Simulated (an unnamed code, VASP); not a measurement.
**Al3Bi2O in VASP and in the unnamed code**

```
Al Bi O
1.0
     4.34499    0.00000    0.00000
     0.00000    4.34499    0.00000
     0.00000    0.00000    7.46281
Al Bi O
3 2 1
Direct
  0.50000 0.00000 0.21906
  0.00000 0.50000 0.21906
  0.50000 0.50000 0.67631
  0.00000 0.00000 0.07596
  0.50000 0.50000 0.95482
  0.50000 0.50000 0.42830
```

Alike in both runs: task relaxation of cell and atoms; functional PBE; k mesh 4 × 4 × 2; occupations gaussian, width 0.2 eV; no spin polarisation.

```csv
,VASP,unnamed code
version,VASP 6.6.1,unnamed code
potentials or method,"VASP PAW PBE potentials, release 64 (Al, Bi_d, O)","scalar-relativistic, plane waves, PAW"
plane-wave cutoff (eV),600,420
valence electrons in the cell,45,45
```

|  | VASP | unnamed code | unnamed code less VASP |
| --- | --- | --- | --- |
| gap on the k mesh at the Fermi level, each at its own relaxed structure (eV) | none | none | - |
| relaxed volume (Å³/atom) | 25.09 | 25.05 | -0.038 |
| relaxed length of the cell vector where the two differ most in proportion (Å) | 8.238 | 8.256 | +0.0180 |

A gap of «none» marks a metal or a gap that the smearing closes.

The k mesh is coarse, so the values compare programs but aren't converged. Neither program's run includes spin-orbit coupling.

How long it took:

|  | VASP | unnamed code |
| --- | --- | --- |
| wall time | not given | 69 s |
| run on | 1 core | 1 thread |
| processor | Intel Xeon 6975P-C (Granite Rapids) | Arm Neoverse V1 |
| launch command | `mpirun -np 1 vasp_std > vasp.out` | `dft run input.yaml --threads 1 --pin off --max-ram 2560MiB --backend cpu --events-out ev --progress --plain --runs-dir out` |

Each time is that of a single run on a shared host, so it is rough. The unnamed code's time covers its whole relaxation, of 13 steps. The unnamed code was a development build.
